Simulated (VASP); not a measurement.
# CoO (Pm-3m) in VASP: a series of runs, part 2 of 2

VASP 6.6.1. Earlier steps stand in the parts before.

### 4 Single point, r2SCAN+U

This run uses another cell than the first one, of 8.75 Å³/atom.

POSCAR

```
CoO
1.0
    2.5958776645      0.0000000000      0.0000000000
    0.0000000000      2.5958776645      0.0000000000
    0.0000000000      0.0000000000      2.5958776645
Co O
1 1
Direct
    0.0000000000      0.0000000000      0.0000000000
    0.5000000000      0.5000000000      0.5000000000
```

INCAR.step1

```
SYSTEM = CoO
PREC = Accurate
ENCUT = 1480
ISMEAR = 0
SIGMA = 0.02
LREAL = .FALSE.
LASPH = .TRUE.
NELM = 200
LMAXMIX = 4
LDAU = .TRUE.
LDAUTYPE = 2
LDAUL = 2 -1
LDAUU = 3.32 0
LDAUJ = 0 0
NBANDS = 18
GGA = PE
ALGO = Normal
EDIFF = 1E-5
LWAVE = .TRUE.
LCHARG = .FALSE.
GGA_COMPAT = .FALSE.
```

INCAR.step2

```
SYSTEM = CoO
PREC = Accurate
ENCUT = 1480
EDIFF = 1E-6
ISMEAR = 0
SIGMA = 0.02
LREAL = .FALSE.
LASPH = .TRUE.
NELM = 200
ALGO = Normal
ISIF = 2
LWAVE = .FALSE.
LCHARG = .FALSE.
LMAXMIX = 4
LDAU = .TRUE.
LDAUTYPE = 2
LDAUL = 2 -1
LDAUU = 3.32 0
LDAUJ = 0 0
LDAUPRINT = 1
METAGGA = R2SCAN
LMIXTAU = .TRUE.
NBANDS = 18
ISTART = 1
GGA_COMPAT = .FALSE.
```

KPOINTS

```
Automatic mesh
0
G
  10 10 10
  0 0 0
```

Potentials or basis: VASP PAW PBE potentials, release 64 (Co_sv, O_h).

Started as:

```bash
$ cat potpaw_PBE.64/Co_sv/POTCAR potpaw_PBE.64/O_h/POTCAR > POTCAR
$ cp INCAR.step1 INCAR
$ mpirun -np 1 vasp_std > vasp.out
$ cp INCAR.step2 INCAR
$ mpirun -np 1 vasp_std > vasp.out
```

OUTCAR:

```text
SYSTEM = CoO
   PREC = Accurate
   ENCUT = 1480
   EDIFF = 1E-6
   ISMEAR = 0
   LREAL = .FALSE.
   LASPH = .TRUE.
   NELM = 200
   ISIF = 2
   METAGGA = R2SCAN
   ISTART = 1

 ion  position               nearest neighbor table
   1  0.000  0.000  0.000-
   2  0.500  0.500  0.500-

  LATTYP: Found a simple cubic cell.
 ALAT       =     2.5958776645

  Lattice vectors:

 A1 = (   2.5958776645,   0.0000000000,   0.0000000000)
 A2 = (   0.0000000000,   2.5958776645,   0.0000000000)
 A3 = (   0.0000000000,   0.0000000000,   2.5958776645)

Analysis of symmetry for initial positions (statically):
=====================================================================
 Subroutine PRICEL returns:
 Original cell was already a primitive cell.

 Routine SETGRP: Setting up the symmetry group for a
 simple cubic supercell.

 Subroutine GETGRP returns: Found 48 space group operations
 (whereof 48 operations were pure point group operations)
 out of a pool of 48 trial point group operations.

The static configuration has the point symmetry O_h .

Analysis of symmetry for dynamics (positions and initial velocities):
=====================================================================
 Subroutine PRICEL returns:
 Original cell was already a primitive cell.

 Routine SETGRP: Setting up the symmetry group for a
 simple cubic supercell.

 Subroutine GETGRP returns: Found 48 space group operations
 (whereof 48 operations were pure point group operations)
 out of a pool of 48 trial point group operations.

The dynamic configuration has the point symmetry O_h .

 Subroutine INISYM returns: Found 48 space group operations
 (whereof 48 operations are pure point group operations),
 and found     1 'primitive' translations

----------------------------------------------------------------------------------------

                                     Primitive cell

  volume of cell :      17.4925

  direct lattice vectors                    reciprocal lattice vectors
     2.595877665  0.000000000  0.000000000     0.385226166  0.000000000  0.000000000
     0.000000000  2.595877665  0.000000000     0.000000000  0.385226166  0.000000000
     0.000000000  0.000000000  2.595877665     0.000000000  0.000000000  0.385226166

  length of vectors
     2.595877665  2.595877665  2.595877665     0.385226166  0.385226166  0.385226166

  position of ions in fractional coordinates (direct lattice)
     0.000000000  0.000000000  0.000000000
     0.500000000  0.500000000  0.500000000

  ion indices of the primitive-cell ions
   primitive index   ion index
                 1           1
                 2           2

----------------------------------------------------------------------------------------

 KPOINTS: Automatic mesh
[... 83 lines left out ...]
   ISMEAR =     0;   SIGMA  =   0.02  broadening in eV -4-tet -1-fermi 0-gaus
   EFERMI_NEDOS =   21; number of points for ismear=-14 and -15
   IALGO  =     38    algorithm
   IMIX   =      4    mixing-type and parameters
     AMIX     =   0.40;   BMIX     =  1.00
     AMIX_MAG =   1.60;   BMIX_MAG =  1.00
  volume/ion in A,a.u.               =       8.75        59.02
  Fermi-wavevector in a.u.,A,eV,Ry     =   1.793494  3.389212 43.764774  3.216620
  Thomas-Fermi vector in A             =   2.855643
   LORBIT       =      0    0 simple, 1 ext, 2 COOP (PROOUT), +10 PAW based schemes
 LDA+U is selected, type is set to LDAUTYPE =  2
   angular momentum for each species LDAUL =     2   -1
   U (eV)           for each species LDAUU =   3.3  0.0
   J (eV)           for each species LDAUJ =   0.0  0.0
   METAGGA = R2SCAN    functional components
   LHFCALC =     F    Hartree Fock is set to
   AEXX    =    0.0000 exact exchange contribution
   IVDW    =     0    specifies the selected vdW correction
   LEPSILON=     F    determine dielectric tensor
   LRPA    =     F    only Hartree local field effects (RPA)
 non-spin polarized calculation
 Gauss-broadening in eV      SIGMA  =   0.02
  energy-cutoff  :     1480.00
  volume of cell :       17.49
 maximum number of plane-waves:      2301
 NGX is ok and might be reduce to    36

atom =   1  type =  1  l = 2

 onsite density matrix

spin component  1

  0.5597 -0.0000  0.0000 -0.0000 -0.0000
 -0.0000  0.5597 -0.0000 -0.0000 -0.0000
  0.0000 -0.0000  0.8947  0.0000  0.0000
 -0.0000 -0.0000  0.0000  0.5597 -0.0000
 -0.0000 -0.0000  0.0000 -0.0000  0.8947

spin component  2

  0.5597 -0.0000  0.0000 -0.0000 -0.0000
 -0.0000  0.5597 -0.0000 -0.0000 -0.0000
  0.0000 -0.0000  0.8947  0.0000  0.0000
 -0.0000 -0.0000  0.0000  0.5597 -0.0000
 -0.0000 -0.0000  0.0000 -0.0000  0.8947

 occupancies and eigenvectors

  o =  0.5597  v =  1.0000  0.0000  0.0000  0.0000  0.0000  0.0000  0.0000  0.0000  0.0000  0.0000      0.0000  0.0000  0.0000  0.0000  0.0000  0.0000  0.0000  0.0000  0.0000  0.0000
  o =  0.5597  v =  0.0000  0.0000  0.0000  0.0000  0.0000  1.0000  0.0000  0.0000  0.0000  0.0000      0.0000  0.0000  0.0000  0.0000  0.0000  0.0000  0.0000  0.0000  0.0000  0.0000
  o =  0.5597  v =  0.0000 -0.1404  0.0000 -0.9901 -0.0000  0.0000  0.0000  0.0000  0.0000  0.0000      0.0000  0.0000  0.0000  0.0000  0.0000  0.0000  0.0000  0.0000  0.0000  0.0000
  o =  0.5597  v =  0.0000  0.0000  0.0000  0.0000  0.0000  0.0000 -0.1404  0.0000 -0.9901 -0.0000      0.0000  0.0000  0.0000  0.0000  0.0000  0.0000  0.0000  0.0000  0.0000  0.0000
  o =  0.5597  v =  0.0000 -0.9901  0.0000  0.1404  0.0000  0.0000  0.0000  0.0000  0.0000  0.0000      0.0000  0.0000  0.0000  0.0000  0.0000  0.0000  0.0000  0.0000  0.0000  0.0000
  o =  0.5597  v =  0.0000  0.0000  0.0000  0.0000  0.0000  0.0000 -0.9901  0.0000  0.1404  0.0000      0.0000  0.0000  0.0000  0.0000  0.0000  0.0000  0.0000  0.0000  0.0000  0.0000
  o =  0.8947  v =  0.0000  0.0000 -0.0378 -0.0000  0.9993  0.0000  0.0000  0.0000  0.0000  0.0000      0.0000  0.0000  0.0000  0.0000  0.0000  0.0000  0.0000  0.0000  0.0000  0.0000
  o =  0.8947  v =  0.0000  0.0000  0.0000  0.0000  0.0000  0.0000  0.0000 -0.0378 -0.0000  0.9993      0.0000  0.0000  0.0000  0.0000  0.0000  0.0000  0.0000  0.0000  0.0000  0.0000
  o =  0.8947  v =  0.0000  0.0000  0.0000  0.0000  0.0000  0.0000  0.0000 -0.9993 -0.0000 -0.0378      0.0000  0.0000  0.0000  0.0000  0.0000  0.0000  0.0000  0.0000  0.0000  0.0000
  o =  0.8947  v =  0.0000  0.0000 -0.9993 -0.0000 -0.0378  0.0000  0.0000  0.0000  0.0000  0.0000      0.0000  0.0000  0.0000  0.0000  0.0000  0.0000  0.0000  0.0000  0.0000  0.0000

 number of electron      23.0000001 magnetization

 Free energy of the ion-electron system (eV)
  ---------------------------------------------------
  ext. energy  EPLUGINS =         0.00000000
  ---------------------------------------------------
  free energy    TOTEN  =       -15.72791572 eV

  energy without entropy =      -15.72657102  energy(sigma->0) =      -15.72724337

 E-fermi :  10.1635     XC(G=0): -14.1874

 val. band max:       10.1595279067   @ k =   0.1000   0.1000   0.1000
 cond. band min:      10.1640455878   @ k =   0.1000   0.1000   0.0000
 fundamental gap:      0.0045176811
 Fermi energy:        10.1635020603

 k-point     1 :       0.0000    0.0000    0.0000
  band No.  band energies     occupation
      1     -87.6602      2.00000
      2     -49.5488      2.00000
      3     -49.5488      2.00000
      4     -49.5488      2.00000
      5     -11.6104      2.00000
      6       6.3229      2.00000
[... 481 lines left out ...]
      5     -10.7087      2.00000
      6       2.9478      2.00000
[... 10 lines left out ...]
     17      29.8489      0.00000
     18      30.1153      0.00000

 [... further k-points ...]

------------------------ aborting loop because EDIFF is reached ----------------------------------------

  FORCE on cell =-STRESS in cart. coord.  units (eV):
  Direction    XX          YY          ZZ          XY          YZ          ZX
  --------------------------------------------------------------------------------------
  -------------------------------------------------------------------------------------
  Total       -1.7425197     -1.7425197     -1.7425197     -0.0000000      0.0000000     -0.0000000
  in kB     -159.6010062   -159.6010062   -159.6010062     -0.0000000      0.0000000     -0.0000000
  external PRESSURE =    -159.6010062 kB  Pullay stress =       0.0000000 kB

 VOLUME and BASIS-vectors are now :
 -----------------------------------------------------------------------------
  energy-cutoff  :     1480.00
  volume of cell :       17.49
      direct lattice vectors                 reciprocal lattice vectors
     2.595877665  0.000000000  0.000000000     0.385226166  0.000000000  0.000000000
     0.000000000  2.595877665  0.000000000     0.000000000  0.385226166  0.000000000
     0.000000000  0.000000000  2.595877665     0.000000000  0.000000000  0.385226166

 POSITION                                       TOTAL-FORCE (eV/Angst)
 -----------------------------------------------------------------------------------
      0.00000      0.00000      0.00000         0.000000      0.000000      0.000000
      1.29794      1.29794      1.29794         0.000000      0.000000      0.000000
 -----------------------------------------------------------------------------------
    total drift:                               -0.000000      0.000000      0.000000

  FREE ENERGIE OF THE ION-ELECTRON SYSTEM (eV)
  ---------------------------------------------------
  free  energy   TOTEN  =       -15.7279157185 eV

  energy  without entropy=      -15.7265710168  energy(sigma->0) =      -15.72724337
```

Run time: 2.4 min. Hardware: 1 thread of AMD EPYC 9R45 (Zen 5), shared host; peak memory 0.24 GiB.

What came out:

| Quantity | Value |
| --- | --- |
| Free energy | -15.7279 eV |
| Pressure | -16.0 GPa |
| Band gap on the k mesh | zero (an odd number of electrons rules out a gap without spin polarisation) |

Eigenvalues of the final occupation matrices:
| site | spin | trace | eigenvalues |
| --- | --- | --- | --- |
| site 1 d | 1 | 3.47 | 0.56 0.56 0.56 0.89 0.89 |
| site 1 d | 2 | 3.47 | 0.56 0.56 0.56 0.89 0.89 |

Caveat: the cell stands under tension; the PAW data sets were made with another functional, which shifts forces and pressure a little; an odd number of electrons without spin polarisation forces a metal; a magnetic or distorted state may lie lower; the run has no spin polarisation; U without spin polarisation on a metal has little footing.

### 5 Summary

```csv
cell,gap on the mesh (eV),pressure (GPa)
"a = 2.666 Å, 2 atoms",none,-27.3
"a = 2.443 Å, 2 atoms",none,33.1
"a = 2.596 Å, 2 atoms",none,-16.0
```

Alike in all rows: task single point; level r2SCAN+U; potentials or basis VASP PAW PBE potentials, release 64 (Co_sv, O_h); no spin polarisation; Co d U = 3.32 eV; k mesh 10 × 10 × 10; cutoff (eV) 1480; smearing gaussian 0.02 eV.

Caveats: the PAW data sets were made with another functional, which shifts forces and pressure a little; an odd number of electrons without spin polarisation forces a metal; a magnetic or distorted state may lie lower; the run has no spin polarisation; U without spin polarisation on a metal has little footing; the cell stands under tension (at least some runs); the cell stands under pressure (at least some runs).

Total energies depend on the potentials used, so only differences within one code and one set of settings carry meaning.
